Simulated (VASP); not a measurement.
Runs of VASP 6.6.1 on NiO. The structure is that of space group Fm-3m (No. 225), or close to it. The cells are those of the table. 

```tsv
cell	gap on the mesh (eV)	pressure (GPa)
a = 2.941 Å, angles 60.0°, 2 atoms	none	0.1
a = 2.980 Å, angles 60.0°, 2 atoms	none	(a)
a = 2.921 Å, angles 60.0°, 2 atoms	none	4.5
a = 2.961 Å, angles 60.0°, 2 atoms	none	-3.8
a = 2.901 Å, angles 60.0°, 2 atoms	none	(b)
```

Alike in all rows: task single point; level PBE; potentials or basis VASP PAW PBE potentials, release 64 (Ni, O); no spin polarisation; k mesh 14 × 14 × 14; cutoff (eV) 520; smearing gaussian 0.05 eV.

**Question.** Estimate the missing entries.

**Answer.** (a) -7.2; (b) 9.4.

Caveats: the run has no spin polarisation; semilocal functionals often make such compounds metallic where correlation or magnetic order opens a gap, which also shifts bond lengths.

A gap of «none» marks levels without a gap at the run's occupations.

Run times: 5 timed runs behind this (PBE single point; inputs of 2 atoms) needed 24 to 31 s of wall time each (median 27 s), on one MPI rank of AMD EPYC 7R43 (Zen 3). Launch command: `mpirun -np 1 vasp_std > vasp.out`. The hosts were shared, so the times are rough.
